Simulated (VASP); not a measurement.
# Zr2Si2C in VASP: further runs, part 2 of 2

VASP 6.6.1. Earlier steps stand in the parts before.

### Step 3. Single point, PBE

Input file INCAR:

```
PREC = Accurate
ENCUT = 520
EDIFF = 1E-6
ISMEAR = 0
SIGMA = 0.2
LREAL = F
LASPH = T
NELM = 80
ALGO = Normal
ISIF = 2
LWAVE = F
LCHARG = F
GGA = PE
NBANDS = 47
```

Input file KPOINTS:

```
Automatic mesh
0
Gamma
  6 6 2
```

Input file POSCAR:

```
Zr2Si2C
1.0
    4.5170717425     -0.0119704081     -0.3821645896
    0.0082992126      3.1830132248     -0.0035771574
   -1.2381670581      0.0146876608     10.9174203011
Zr Si C
4 4 2
Direct
   -0.0789494502      0.5000334615      0.3866958292
    0.9210548287      0.5000376442      0.8867007218
    0.5336080096      0.9999671167      0.1227100600
    0.5335941300      0.9999717643      0.6227031881
    0.0404478611      0.4999659115      0.1361403308
    0.0404288944      0.4999701840      0.6361367702
    0.4261147105      1.0000236442      0.3677295748
    0.4261186480      1.0000208225      0.8677328549
    0.0787885213      0.0000026612      0.2367257970
    0.0787938465      1.0000067899      0.7367248732
```

Potentials or basis: VASP PAW PBE potentials, release 64 (Zr_sv, Si, C).

Command:

```bash
> cat potpaw_PBE.64/Zr_sv/POTCAR potpaw_PBE.64/Si/POTCAR potpaw_PBE.64/C/POTCAR > POTCAR
> mpirun -np 1 vasp_std > vasp.out
```

OUTCAR:

```text
PREC = Accurate
   ENCUT = 520
   EDIFF = 1E-6
   ISMEAR = 0
   LREAL = F
   LASPH = T
   NELM = 80
   ISIF = 2
   GGA = PE

 ion  position               nearest neighbor table
   1  0.921  0.500  0.387-   9 2.49   9 2.49   6 2.69   7 2.73   7 2.73   7 2.83   7 2.83   5 2.91
                             3 3.47   3 3.47   4 3.76   4 3.76   4 3.76   4 3.76
   2  0.921  0.500  0.887-  10 2.49  10 2.49   5 2.69   8 2.73   8 2.73   8 2.83   8 2.83   6 2.91
                             4 3.47   4 3.47   3 3.76   3 3.76   3 3.76   3 3.76
   3  0.534  1.000  0.123-   9 2.54   9 2.61   8 2.75   5 2.77   5 2.77   5 2.77   5 2.78   7 2.83
                             1 3.47   1 3.47   2 3.76   2 3.76   2 3.76   2 3.76
[... 1436 lines left out ...]
 -----------------------------------------------------------------------------
  energy-cutoff  :      520.00
  volume of cell :      155.46
      direct lattice vectors                 reciprocal lattice vectors
     4.517071742 -0.011970408 -0.382164590     0.223525721 -0.000554318  0.025351257
     0.008299213  3.183013225 -0.003577157     0.000804510  0.314165248 -0.000331418
    -1.238167058  0.014687661 10.917420301     0.007824787  0.000083534  0.092484043

 POSITION                                       TOTAL-FORCE (eV/Angst)
 -----------------------------------------------------------------------------------
      3.68581      1.58627      3.86794        -0.001360     -0.000267      0.019868
      3.06674      1.59362      9.32670        -0.001244     -0.000346      0.019107
      2.26671      3.17832      1.13217         0.003513      0.000105     -0.020789
      1.64757      3.18568      6.59081         0.003390      0.000092     -0.020213
      0.01829      1.59291      1.46906        -0.003162      0.000610      0.007077
     -0.60087      1.60027      6.92773        -0.002747      0.000597      0.007489
      1.46948      0.00038      3.85181        -0.002127      0.000078      0.008661
      0.85041      0.00771      9.31056        -0.002325      0.000158      0.008171
      0.06279      0.00254      2.55432         0.003068     -0.000508     -0.014645
     -0.55627      0.00990      8.01302         0.002993     -0.000519     -0.014725
 -----------------------------------------------------------------------------------
    total drift:                               -0.000268      0.000003     -0.000123

  FREE ENERGIE OF THE ION-ELECTRON SYSTEM (eV)
  ---------------------------------------------------
  free  energy   TOTEN  =       -78.4001075041 eV

  energy  without entropy=      -78.3350353024  energy(sigma->0) =      -78.36757140
```

OSZICAR:

```text
N       E                     dE             d eps       ncg     rms          rms(c)
DAV:   1     0.588760156531E+03    0.58876E+03   -0.36310E+04  3768   0.148E+03
DAV:   2    -0.299896284247E+02   -0.61875E+03   -0.60212E+03  4329   0.400E+02
DAV:   3    -0.815844467789E+02   -0.51595E+02   -0.50925E+02  5664   0.929E+01
DAV:   4    -0.857042842134E+02   -0.41198E+01   -0.41033E+01  5736   0.229E+01
DAV:   5    -0.858778380333E+02   -0.17355E+00   -0.17347E+00  5161   0.449E+00    0.310E+01
DAV:   6    -0.782004616040E+02    0.76774E+01   -0.39530E+01  4674   0.225E+01    0.129E+01
DAV:   7    -0.784235059778E+02   -0.22304E+00   -0.55718E+00  5176   0.799E+00    0.544E+00
DAV:   8    -0.784153316067E+02    0.81744E-02   -0.88795E-01  4901   0.313E+00    0.165E+00
DAV:   9    -0.783999406270E+02    0.15391E-01   -0.18388E-01  4928   0.154E+00    0.675E-01
DAV:  10    -0.784006374444E+02   -0.69682E-03   -0.23574E-02  4747   0.767E-01    0.268E-01
DAV:  11    -0.784001517734E+02    0.48567E-03   -0.45099E-03  5080   0.343E-01    0.111E-01
DAV:  12    -0.784001011862E+02    0.50587E-04   -0.82699E-04  4809   0.129E-01    0.376E-02
DAV:  13    -0.784001105993E+02   -0.94132E-05   -0.10753E-04  4936   0.467E-02    0.171E-02
DAV:  14    -0.784001093665E+02    0.12328E-05   -0.16230E-05  4593   0.204E-02    0.946E-03
DAV:  15    -0.784001076030E+02    0.17635E-05   -0.39894E-06  3570   0.843E-03    0.331E-03
DAV:  16    -0.784001075041E+02    0.98938E-07   -0.71454E-07  2692   0.407E-03
   1 F= -.78400108E+02 E0= -.78367571E+02  d E =-.650722E-01
```

It took 2.1 min on 1 thread of Intel Xeon 6975P-C (Granite Rapids), shared host; peak memory 0.39 GiB.

What came out:

```
Free energy            : -78.4001 eV
Pressure               : 0.0 GPa
Largest force          : 0.021 eV/Å
Band gap on the k mesh : zero (bands 36 and 37 overlap by 0.47 eV)
```

Forces on the atoms (eV/Å):
```
Zr  -0.001  0.000  0.020
Zr  -0.001  0.000  0.019
Zr   0.004  0.000 -0.021
Zr   0.003  0.000 -0.020
Si  -0.003  0.001  0.007
Si  -0.003  0.001  0.007
Si  -0.002  0.000  0.009
Si  -0.002  0.000  0.008
C    0.003 -0.001 -0.015
C    0.003 -0.001 -0.015
```

Stress tensor (GPa, compression positive):
```
 0.19 -0.01 -0.11
-0.01 -0.11  0.00
-0.11  0.00  0.02
```
